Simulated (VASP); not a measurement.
Runs of VASP 6.6.1 on Fe. The structure is that of space group Pm-3m (No. 221), or close to it. The cells are those of the table. This isn't the form of Fe at room conditions, which is bcc.

| task | potentials or basis | cell | k mesh | cutoff (eV) | gap on the mesh (eV) | pressure (GPa) | moment (μB) |
| --- | --- | --- | --- | --- | --- | --- | --- |
| electric field gradients | VASP PAW PBE potentials, release 64 (Fe) | a = 2.368 Å, 1 atom | 25 × 25 × 25 | 520 | none | 0.0 | (b) |
| electric field gradients | VASP PAW PBE potentials, release 64 (Fe) | a = 2.368 Å, 1 atom | 5 × 5 × 5 | 520 | none | -9.7 | 1.70 |
| electric field gradients | VASP PAW PBE potentials, release 64 (Fe) | a = 2.368 Å, 1 atom | 14 × 14 × 14 | 520 | none | 0.5 | 2.45 |
| single point | VASP PAW PBE potentials, release 64 (Fe) | a = 2.368 Å, 1 atom | 14 × 14 × 14 | 520 | none | 0.5 | 2.45 |
| relaxation of cell and atoms | VASP PAW PBE potentials, release 64 (Fe_sv) | relaxed from a = 2.283 Å, 1 atom | 18 × 18 × 18 | 690 | none | 0.0 | (a) |
| electric field gradients | VASP PAW PBE potentials, release 64 (Fe) | a = 2.368 Å, 1 atom | 9 × 9 × 9 | 520 | none | 0.2 | 2.43 |
| single point | VASP PAW PBE potentials, release 64 (Fe) | a = 2.368 Å, 1 atom | 5 × 5 × 5 | 520 | none | -9.7 | 1.70 |
| electric field gradients | VASP PAW PBE potentials, release 64 (Fe) | a = 2.386, b = 2.386, c = 2.332 Å, 1 atom | 18 × 18 × 18 | 520 | none | -0.2 | 2.37 |

Alike in all rows: level PBE; spin collinear, ferromagnetic start; smearing fermi-dirac 0.03 eV.

Problem. Fill in the values left out.

Solution. (a) 2.34; (b) 2.40.

Caveats: some runs use coarse meshes; the stress differs along the axes, from -3 to 6 GPa (at least some runs).

A gap of «none» marks levels without a gap at the run's occupations.

The runs don't all hold the same shells in valence.

Run times: 8 timed runs behind this took 5 s to 5.3 min of wall time each (median 32 s), on one MPI rank of AMD EPYC 7R13 (Zen 3) or Intel Xeon Platinum 8559C (Emerald Rapids). Of these: PBE single point (2 runs), 5 to 32 s each; PBE cell relaxation, 5.3 min. Launch command: `mpirun -np 1 vasp_std > vasp.out`. This isn't a like-for-like benchmark. The hosts were shared with other jobs.
